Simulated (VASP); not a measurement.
# GaS5 in VASP: further runs

GaS5 is run at these levels: PBE, r2SCAN; tasks: single point.

Everything below comes from runs of VASP 6.6.1. Logs are shortened: lines on timing, memory, paths and dates and some standing lists are left out, and cuts for length are marked.

### Step 1. The cell of the first run

The structure is tetragonal, space group I4/mmm (No. 139). The conventional cell has a = 5.128 Å, b = 5.128 Å, c = 9.766 Å, α = 90.00°, β = 90.00°, γ = 90.00°. Ga (site symmetry 4/mmm) has 12 S at 2.95 to 3.63 Å within 3.9 Å. S (site symmetry 2mm) has 1 S at 1.97 Å within 2.6 Å. Within 3.9 Å of S (site symmetry 4/mmm) lie 8 S at 2.95 Å and 4 Ga at 3.63 Å.

The cell was generated, and may not be a known phase.

### Step 2. Single point, PBE

Input file INCAR:

```
  PREC = Accurate
  ENCUT = 500
  EDIFF = 1E-6
  ISMEAR = 0
  SIGMA = 0.2
  LREAL = False
  LASPH = True
  NELM = 120
  ALGO = Normal
  ISIF = 2
  LWAVE = False
  LCHARG = True
  GGA = PE
  LELF = True
  LVHAR = True
  NBANDS = 30
  GGA_COMPAT = False
```

Input file KPOINTS:

```
regular mesh
0
Gamma
  4 4 4
```

Input file POSCAR:

```
GaS5
1.0
   -2.5640248028      2.5640248028      4.8832217200
    2.5640248028     -2.5640248028      4.8832217200
    2.5640248028      2.5640248028     -4.8832217200
Ga S
1 5
Direct
    0.5000000000      0.5000000000      0.0000000000
    0.1493153691      0.6493153691      0.5000000000
    0.6493153691      0.1493153691      0.5000000000
    0.8506846309      0.3506846309      0.5000000000
    0.3506846309      0.8506846309      0.5000000000
    0.0000000000      0.0000000000      0.0000000000
```

Potentials or basis: VASP PAW PBE potentials, release 64 (Ga_d, S).

The run is started by

```bash
$ cat potpaw_PBE.64/Ga_d/POTCAR potpaw_PBE.64/S/POTCAR > POTCAR
$ mpirun -np 1 vasp_std > vasp.out
```

OUTCAR:

```text
PREC = Accurate
   ENCUT = 500
   EDIFF = 1E-6
   ISMEAR = 0
   LREAL = False
   LASPH = True
   NELM = 120
   ISIF = 2
   GGA = PE

 ion  position               nearest neighbor table
   1  0.500  0.500  0.000-
   2  0.149  0.649  0.500-   5 1.97
   3  0.649  0.149  0.500-   4 1.97
   4  0.851  0.351  0.500-   3 1.97
   5  0.351  0.851  0.500-   2 1.97
   6  0.000  0.000  0.000-

  LATTYP: Found a body centered tetragonal cell.
 ALAT       =     5.1280496056
 C/A-ratio  =     1.9045142288

  Lattice vectors:

 A1 = (  -2.5640248028,   2.5640248028,   4.8832217200)
 A2 = (   2.5640248028,  -2.5640248028,   4.8832217200)
 A3 = (   2.5640248028,   2.5640248028,  -4.8832217200)

Analysis of symmetry for initial positions (statically):
=====================================================================
 Subroutine PRICEL returns:
 Original cell was already a primitive cell.

 Routine SETGRP: Setting up the symmetry group for a
 body centered tetragonal supercell.

 Subroutine GETGRP returns: Found 16 space group operations
 (whereof 16 operations were pure point group operations)
 out of a pool of 16 trial point group operations.

The static configuration has the point symmetry D_4h.

Analysis of symmetry for dynamics (positions and initial velocities):
=====================================================================
 Subroutine PRICEL returns:
 Original cell was already a primitive cell.

 Routine SETGRP: Setting up the symmetry group for a
 body centered tetragonal supercell.

 Subroutine GETGRP returns: Found 16 space group operations
 (whereof 16 operations were pure point group operations)
 out of a pool of 16 trial point group operations.

The dynamic configuration has the point symmetry D_4h.

 Subroutine INISYM returns: Found 16 space group operations
 (whereof 16 operations are pure point group operations),
 and found     1 'primitive' translations

----------------------------------------------------------------------------------------

                                     Primitive cell

  volume of cell :     128.4136

  direct lattice vectors                    reciprocal lattice vectors
    -2.564024803  2.564024803  4.883221720     0.000000000  0.195005914  0.102391419
     2.564024803 -2.564024803  4.883221720     0.195005914  0.000000000  0.102391419
     2.564024803  2.564024803 -4.883221720     0.195005914  0.195005914  0.000000000

  length of vectors
     6.082294036  6.082294036  6.082294036     0.220252830  0.220252830  0.275780008

  position of ions in fractional coordinates (direct lattice)
     0.500000000  0.500000000  0.000000000
     0.149315369  0.649315369  0.500000000
     0.649315369  0.149315369  0.500000000
     0.850684631  0.350684631  0.500000000
     0.350684631  0.850684631  0.500000000
     0.000000000  0.000000000  0.000000000

  ion indices of the primitive-cell ions
   primitive index   ion index
                 1           1
                 2           2
                 3           3
                 4           4
                 5           5
                 6           6

----------------------------------------------------------------------------------------

 KPOINTS: regular mesh

Automatic generation of k-mesh.
 Grid dimensions read from file:
 generate k-points for:    4    4    4

 Generating k-lattice:

  Cartesian coordinates                     Fractional coordinates (reciprocal lattice)
     0.000000000  0.048751478  0.025597855     0.250000000  0.000000000 -0.000000000
     0.048751478  0.000000000  0.025597855     0.000000000  0.250000000 -0.000000000
     0.048751478  0.048751478  0.000000000     0.000000000  0.000000000  0.250000000

  Length of vectors
     0.055063207  0.055063207  0.068945002

  Shift w.r.t. Gamma in fractional coordinates (k-lattice)
     0.000000000  0.000000000  0.000000000

 Subroutine IBZKPT returns following result:
 ===========================================

 Found     13 irreducible k-points:

 Following reciprocal coordinates:
            Coordinates               Weight
  0.000000  0.000000  0.000000      1.000000
  0.250000 -0.000000  0.000000      8.000000
  0.500000 -0.000000  0.000000      4.000000
  0.250000  0.250000  0.000000      8.000000
  0.500000  0.250000  0.000000     16.000000
 -0.250000  0.250000  0.000000      4.000000
  0.500000  0.500000  0.000000      2.000000
  0.250000  0.250000  0.250000      2.000000
 -0.250000  0.250000  0.250000      4.000000
  0.500000  0.500000  0.250000      4.000000
 -0.250000  0.500000  0.250000      8.000000
 -0.250000 -0.250000  0.250000      2.000000
  0.500000  0.500000  0.500000      1.000000
   k-points           NKPTS =     13   k-points in BZ     NKDIM =     13   number of bands    NBANDS=     30
   number of dos      NEDOS =    301   number of ions     NIONS =      6
   total plane-waves  NPLWV = 110592
   dimension x,y,z NGX =    48 NGY =   48 NGZ =   48
   dimension x,y,z NGXF=    96 NGYF=   96 NGZF=   96
   ions per type =               1   5
   NGX,Y,Z   is equivalent  to a cutoff of  13.12, 13.12, 13.12 a.u.
   NGXF,Y,Z  is equivalent  to a cutoff of  26.24, 26.24, 26.24 a.u.
 SYSTEM =  unknown system
   PREC   = accura    normal or accurate (medium, high low for compatibility)
   ISTART =      0    job   : 0-new  1-cont  2-samecut
   ICHARG =      2    charge: 1-file 2-atom 10-const
   ISPIN  =      1    spin polarized calculation?
   LNONCOLLINEAR =      F non collinear calculations
   LSORBIT =      F    spin-orbit coupling
   LASPH  =      T    aspherical Exc in radial PAW
   ENCUT  =  500.0 eV  36.75 Ry    6.06 a.u.  11.09 11.09 11.09*2*pi/ulx,y,z
   NELM   =    120;   NELMIN=  2; NELMDL= -5     # of ELM steps
   EDIFF  = 0.1E-05   stopping-criterion for ELM
   LREAL  =      F    real-space projection
   EDIFFG = 0.1E-04   stopping-criterion for IOM
   NSW    =      0    number of steps for IOM
   IBRION =     -1    ionic relax: 0-MD 1-quasi-New 2-CG
   NFREE  =      0    steps in history (QN), initial steepest desc. (CG)
   ISIF   =      2    stress and relaxation
   ISYM   =      2    0-nonsym 1-usesym 2-fastsym
   POTIM  = 0.5000    time-step for ionic-motion
   TEBEG  =    0.0;   TEEND  =   0.0 temperature during run
   PSTRESS=    0.0 pullay stress
   NELECT =      43.0000    total number of electrons
   NUPDOWN=      -1.0000    fix difference up-down
   EMIN   =  10.00;   EMAX   =-10.00  energy-range for DOS
   EFERMI =   0.00;   METHOD = LEGACY
   ISMEAR =     0;   SIGMA  =   0.20  broadening in eV -4-tet -1-fermi 0-gaus
   EFERMI_NEDOS =   21; number of points for ismear=-14 and -15
   IALGO  =     38    algorithm
   IMIX   =      4    mixing-type and parameters
     AMIX     =   0.40;   BMIX     =  1.00
     AMIX_MAG =   1.60;   BMIX_MAG =  1.00
  volume/ion in A,a.u.               =      21.40       144.43
  Fermi-wavevector in a.u.,A,eV,Ry     =   1.136826  2.148290 17.583809  1.292374
  Thomas-Fermi vector in A             =   2.273531
   LORBIT       =      0    0 simple, 1 ext, 2 COOP (PROOUT), +10 PAW based schemes
   GGA     = PE    functional components
   LHFCALC =     F    Hartree Fock is set to
   AEXX    =    0.0000 exact exchange contribution
   IVDW    =     0    specifies the selected vdW correction
   LEPSILON=     F    determine dielectric tensor
   LRPA    =     F    only Hartree local field effects (RPA)
 non-spin polarized calculation
 Gauss-broadening in eV      SIGMA  =   0.20
  energy-cutoff  :      500.00
  volume of cell :      128.41
 maximum number of plane-waves:      3272
 NGX is ok and might be reduce to    48

 number of electron      42.9999998 magnetization

 Free energy of the ion-electron system (eV)
  ---------------------------------------------------
  ext. energy  EPLUGINS =         0.00000000
  ---------------------------------------------------
  free energy    TOTEN  =       -21.22676103 eV

  energy without entropy =      -21.16105903  energy(sigma->0) =      -21.19391003

 E-fermi :   4.3614     XC(G=0):  -9.5070

 val. band max:        4.2840515304   @ k =   0.2500   0.2500   0.2500
 cond. band min:       4.3697579735   @ k =   0.2500   0.2500   0.2500
 fundamental gap:      0.0857064431
 Fermi energy:         4.3613950074

 k-point     1 :       0.0000    0.0000    0.0000
  band No.  band energies     occupation
      1     -11.9182      2.00000
      2     -10.9517      2.00000
      3     -10.3585      2.00000
      4     -10.3236      2.00000
      5     -10.3236      2.00000
      6     -10.3204      2.00000
[... 22 lines left out ...]
     29       9.6271      0.00000
     30       9.6271      0.00000

 k-point     2 :       0.2500   -0.0000    0.0000
  band No.  band energies     occupation
      1     -11.7584      2.00000
      2     -11.0890      2.00000
      3     -10.3438      2.00000
      4     -10.3233      2.00000
      5     -10.3198      2.00000
      6     -10.3083      2.00000
[... 22 lines left out ...]
     29       9.2429      0.00000
     30      10.4748      0.00000

 k-point     3 :       0.5000   -0.0000    0.0000
  band No.  band energies     occupation
      1     -11.4064      2.00000
      2     -11.4004      2.00000
      3     -10.3402      2.00000
      4     -10.3230      2.00000
      5     -10.3182      2.00000
      6     -10.3090      2.00000
[... 22 lines left out ...]
     29       9.0090      0.00000
     30      11.1132      0.00000

 k-point     4 :       0.2500    0.2500    0.0000
  band No.  band energies     occupation
      1     -11.5505      2.00000
      2     -11.2462      2.00000
      3     -10.3344      2.00000
      4     -10.3238      2.00000
      5     -10.3161      2.00000
      6     -10.3096      2.00000
[... 253 lines left out ...]
     29       9.7284      0.00000
     30      10.9541      0.00000

 k-point    12 :      -0.2500   -0.2500    0.2500
  band No.  band energies     occupation
      1     -11.7222      2.00000
      2     -11.1236      2.00000
      3     -10.3232      2.00000
      4     -10.3232      2.00000
      5     -10.3228      2.00000
      6     -10.3076      2.00000
[... 22 lines left out ...]
     29       9.0290      0.00000
     30       9.3559      0.00000

 k-point    13 :       0.5000    0.5000    0.5000
  band No.  band energies     occupation
      1     -11.4609      2.00000
      2     -11.2605      2.00000
      3     -10.3288      2.00000
      4     -10.3228      2.00000
      5     -10.3228      2.00000
      6     -10.3076      2.00000
[... 22 lines left out ...]
     29      10.2363      0.00000
     30      10.3659      0.00000

------------------------ aborting loop because EDIFF is reached ----------------------------------------

  FORCE on cell =-STRESS in cart. coord.  units (eV):
  Direction    XX          YY          ZZ          XY          YZ          ZX
  --------------------------------------------------------------------------------------
  -------------------------------------------------------------------------------------
  Total       -0.0552309     -0.0552309     -0.6680747      0.0000000      0.0000000      0.0000000
  in kB       -0.6890996     -0.6890996     -8.3353665      0.0000000      0.0000000      0.0000000
  external PRESSURE =      -3.2378552 kB  Pullay stress =       0.0000000 kB

 VOLUME and BASIS-vectors are now :
 -----------------------------------------------------------------------------
  energy-cutoff  :      500.00
  volume of cell :      128.41
      direct lattice vectors                 reciprocal lattice vectors
    -2.564024803  2.564024803  4.883221720     0.000000000  0.195005914  0.102391419
     2.564024803 -2.564024803  4.883221720     0.195005914  0.000000000  0.102391419
     2.564024803  2.564024803 -4.883221720     0.195005914  0.195005914  0.000000000

 POSITION                                       TOTAL-FORCE (eV/Angst)
 -----------------------------------------------------------------------------------
      0.00000      0.00000      4.88322         0.000000      0.000000      0.000000
      2.56402      0.00000      1.45828         0.000000     -0.000000      0.189321
      0.00000      2.56402      1.45828        -0.000000      0.000000      0.189321
      0.00000      2.56402      3.42494        -0.000000      0.000000     -0.189321
      2.56402      0.00000      3.42494         0.000000     -0.000000     -0.189321
      0.00000      0.00000      0.00000         0.000000      0.000000      0.000000
 -----------------------------------------------------------------------------------
    total drift:                               -0.000000     -0.000000      0.000000

  FREE ENERGIE OF THE ION-ELECTRON SYSTEM (eV)
  ---------------------------------------------------
  free  energy   TOTEN  =       -21.2267610257 eV

  energy  without entropy=      -21.1610590300  energy(sigma->0) =      -21.19391003
```

Run time: 93 s. Hardware: 1 thread of Intel Xeon 8481C, shared host; peak memory 0.32 GiB.

What came out:

```yaml
Free_energy: -21.2268 eV
Pressure: -0.3 GPa
Largest_force: 0.189 eV/Å
Band_gap_on_the_k_mesh: zero (an odd number of electrons rules out a gap without spin polarisation)
```

Forces on the atoms (eV/Å):
```
Ga   0.000  0.000  0.000
S    0.000  0.000  0.189
S    0.000  0.000  0.189
S    0.000  0.000 -0.189
S    0.000  0.000 -0.189
S    0.000  0.000  0.000
```

Stress tensor (GPa, compression positive):
```
-0.07  0.00  0.00
 0.00 -0.07  0.00
 0.00  0.00 -0.83
```

Caveat: an odd number of electrons without spin polarisation forces a metal; a magnetic or distorted state may lie lower.

### Step 3. Single point, PBE

This run uses another cell than the first one, of 26.01 Å³/atom.

Input file INCAR:

```
SYSTEM = GaS5
ALGO = Normal
EDIFF = 1E-6
ENCUT = 500
GGA = PE
GGA_COMPAT = .FALSE.
ISIF = 2
ISMEAR = 0
LASPH = .TRUE.
LCHARG = .FALSE.
LREAL = .FALSE.
LWAVE = .FALSE.
NBANDS = 30
NELM = 120
PREC = Accurate
SIGMA = 0.2
```

Input file KPOINTS:

```
k-points
0
G
  4 4 4
  0 0 0
```

Input file POSCAR:

```
GaS5
1.0
   -3.3886113075      3.3886113075      3.3979783374
    3.3886113075     -3.3886113075      3.3979783374
    3.3886113075      3.3886113075     -3.3979783374
Ga S
1 5
Direct
    0.5000000000      0.5000000000      0.0000000000
    0.0000000000      0.6543280142      0.6543280142
    0.0000000000      0.3456719858      0.3456719858
    0.6543280142      0.0000000000      0.6543280142
    0.3456719858      0.0000000000      0.3456719858
    0.0000000000      0.0000000000      0.0000000000
```

Potentials or basis: VASP PAW PBE potentials, release 64 (Ga_d, S).

The run is started by

```bash
$ cat potpaw_PBE.64/Ga_d/POTCAR potpaw_PBE.64/S/POTCAR > POTCAR
$ mpirun -np 1 vasp_std > vasp.out
```

OUTCAR:

```text
SYSTEM = GaS5
   EDIFF = 1E-6
   ENCUT = 500
   GGA = PE
   ISIF = 2
   ISMEAR = 0
   LASPH = .TRUE.
   LREAL = .FALSE.
   NELM = 120
   PREC = Accurate

 ion  position               nearest neighbor table
   1  0.500  0.500  0.000-
   2  0.000  0.654  0.654-   3 2.09   6 2.34
   3  0.000  0.346  0.346-   2 2.09   6 2.34
   4  0.654  0.000  0.654-   5 2.09   6 2.34
   5  0.346  0.000  0.346-   4 2.09   6 2.34
   6  0.000  0.000  0.000-   2 2.34   3 2.34   4 2.34   5 2.34

[... 622 lines left out ...]
  -------------------------------------------------------------------------------------
  Total       -0.0693952     -0.0693952      0.2992909      0.0000000     -0.0000000      0.0000000
  in kB       -0.7123865     -0.7123865      3.0724160      0.0000000     -0.0000000      0.0000000
  external PRESSURE =       0.5492144 kB  Pullay stress =       0.0000000 kB

 VOLUME and BASIS-vectors are now :
 -----------------------------------------------------------------------------
  energy-cutoff  :      500.00
  volume of cell :      156.07
      direct lattice vectors                 reciprocal lattice vectors
    -3.388611308  3.388611308  3.397978337     0.000000000  0.147553070  0.147146318
     3.388611308 -3.388611308  3.397978337     0.147553070  0.000000000  0.147146318
     3.388611308  3.388611308 -3.397978337     0.147553070  0.147553070  0.000000000

 POSITION                                       TOTAL-FORCE (eV/Angst)
 -----------------------------------------------------------------------------------
      0.00000      0.00000      3.39798        -0.000000     -0.000000     -0.000000
      4.43453      0.00000      0.00000        -0.036809      0.000000     -0.000000
      2.34270      0.00000      0.00000         0.036809     -0.000000      0.000000
      0.00000      4.43453      0.00000         0.000000     -0.036809     -0.000000
      0.00000      2.34270      0.00000        -0.000000      0.036809      0.000000
      0.00000      0.00000      0.00000         0.000000      0.000000      0.000000
 -----------------------------------------------------------------------------------
    total drift:                                0.000000      0.000000     -0.000000

  FREE ENERGIE OF THE ION-ELECTRON SYSTEM (eV)
  ---------------------------------------------------
  free  energy   TOTEN  =       -19.6030130334 eV

  energy  without entropy=      -19.4620631324  energy(sigma->0) =      -19.53253808
```

Run time: 63 s. Hardware: 1 thread of Intel Xeon 8481C, shared host; peak memory 0.33 GiB.

Results:

```
Free energy            : -19.6030 eV
Pressure               : 0.1 GPa
Largest force          : 0.037 eV/Å
Band gap on the k mesh : zero (an odd number of electrons rules out a gap without spin polarisation)
```

Forces on the atoms (eV/Å):
```
Ga   0.000  0.000  0.000
S   -0.037  0.000  0.000
S    0.037  0.000  0.000
S    0.000 -0.037  0.000
S    0.000  0.037  0.000
S    0.000  0.000  0.000
```

Stress tensor (GPa, compression positive):
```
-0.07  0.00  0.00
 0.00 -0.07  0.00
 0.00  0.00  0.31
```

Caveat: an odd number of electrons without spin polarisation forces a metal; a magnetic or distorted state may lie lower.

### Step 4. Single point, PBE

This run uses another cell than the first one, of 20.09 Å³/atom.

Input file INCAR:

```
  PREC = Accurate
  ENCUT = 500
  EDIFF = 1E-6
  ISMEAR = 0
  SIGMA = 0.2
  LREAL = False
  LASPH = True
  NELM = 120
  ALGO = Normal
  ISIF = 2
  LWAVE = False
  LCHARG = False
  GGA = PE
  NBANDS = 30
  GGA_COMPAT = False
```

Input file KPOINTS:

```
Automatic mesh
0
Gamma
  4 4 4
```

Input file POSCAR:

```
GaS5
1.0
   -3.4959936083      3.4959936083      2.4661642441
    3.4959936083     -3.4959936083      2.4661642441
    3.4959936083      3.4959936083     -2.4661642441
Ga S
1 5
Direct
    0.0000000000      0.0000000000      0.0000000000
    0.7507057934      0.7506414026      0.5013471961
    0.2493585974      0.7507057934      1.0000643908
    0.7506414026      0.2492942066     -0.0000643908
    0.2492942066      0.2493585974      0.4986528039
    0.5000000000      0.5000000000      0.0000000000
```

The run is started by

```bash
$ cat potpaw_PBE.64/Ga_d/POTCAR potpaw_PBE.64/S/POTCAR > POTCAR
$ mpirun -np 1 vasp_std > vasp.out
```

Wall time 34 s (1 thread of Intel Xeon 8481C, shared host); peak memory 0.24 GiB.

The run converged. Its results:

```
Free energy            : -21.9330 eV
Pressure               : -0.1 GPa
Largest force          : 0.010 eV/Å
Band gap on the k mesh : zero (an odd number of electrons rules out a gap without spin polarisation)
```

Forces in eV/Å, atoms in the order of the input:
```
Ga   0.000  0.000  0.000
S    0.008  0.006  0.000
S    0.006 -0.008  0.000
S   -0.006  0.008  0.000
S   -0.008 -0.006  0.000
S    0.000  0.000  0.000
```

Stress tensor (GPa, compression positive):
```
-0.03  0.00  0.00
 0.00 -0.03  0.00
 0.00  0.00 -0.23
```

Levels at points of the mesh, in eV from the Fermi level:
| k point | band 17 | band 18 | band 19 | band 20 | band 21 | band 22 | band 23 | band 24 | band 25 | band 26 |
| --- | --- | --- | --- | --- | --- | --- | --- | --- | --- | --- |
| (0.00, 0.00, 0.00) | -2.22 | -2.22 | -1.33 | -0.42 | 1.13 | 1.24 | 1.24 | 3.38 | 4.37 | 4.79 |
| (0.50, 0.00, 0.00) | -2.15 | -1.82 | -1.54 | -0.98 | -0.95 | -0.81 | -0.79 | 0.88 | 2.01 | 3.82 |
| (0.50, 0.50, 0.00) | -3.06 | -2.93 | -1.43 | -0.39 | -0.18 | 0.04 | 1.62 | 2.07 | 4.52 | 4.69 |
| (0.50, 0.50, 0.50) | -3.32 | -2.71 | -1.17 | -0.64 | -0.64 | 0.45 | 0.45 | 0.91 | 4.15 | 4.15 |

Caveat: the k points lie up to 0.39 Å⁻¹ apart, too coarse for converged energies and pressures of a metal; an odd number of electrons without spin polarisation forces a metal; a magnetic or distorted state may lie lower.

(Part 1 of 2 ends here.)

The gap in the log of VASP goes by the Fermi energy; the results here count the filled bands.